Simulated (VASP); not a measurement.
Here is a VASP 6.6.1 calculation.

The input INCAR:

```
PREC = Accurate ; ENCUT = 650
EDIFF = 1E-6 ; ISMEAR = -1
SIGMA = 0.49 ; LREAL = False
LASPH = True ; NELM = 200
ALGO = Normal ; ISIF = 2
LWAVE = False ; LCHARG = True
ISPIN = 2 ; MAGMOM = 1
LORBIT = 11 ; GGA = PE
LELF = True ; LVHAR = True
NBANDS = 12 ; GGA_COMPAT = False
```

KPOINTS

```
Automatic mesh
0
Gamma
  1 1 1
```

POSCAR

```
Li
1.0
    9.0000000000      0.0000000000      0.0000000000
    0.0000000000      9.3000000000      0.0000000000
    0.0000000000      0.0000000000      9.6000000000
Li
1
Direct
    0.4995663100      0.5033063800      0.5033308200
```

Potentials or basis: VASP PAW PBE potentials, release 64 (Li_sv).

The run is started by

```bash
$ cat potpaw_PBE.64/Li_sv/POTCAR > POTCAR
$ mpirun -np 1 vasp_gam > vasp.out
```

**Question.** Predict the gap between the frontier levels.

**Answer.** 49.16 eV.

**Question.** Estimate the net moment.

**Answer.** 0.00 μB per cell.

Run time: the PBE single point behind this took 2.1 min (wall time) on one MPI rank of Intel Xeon 6975P-C (Granite Rapids). The host was shared with other jobs, which can slow a run.
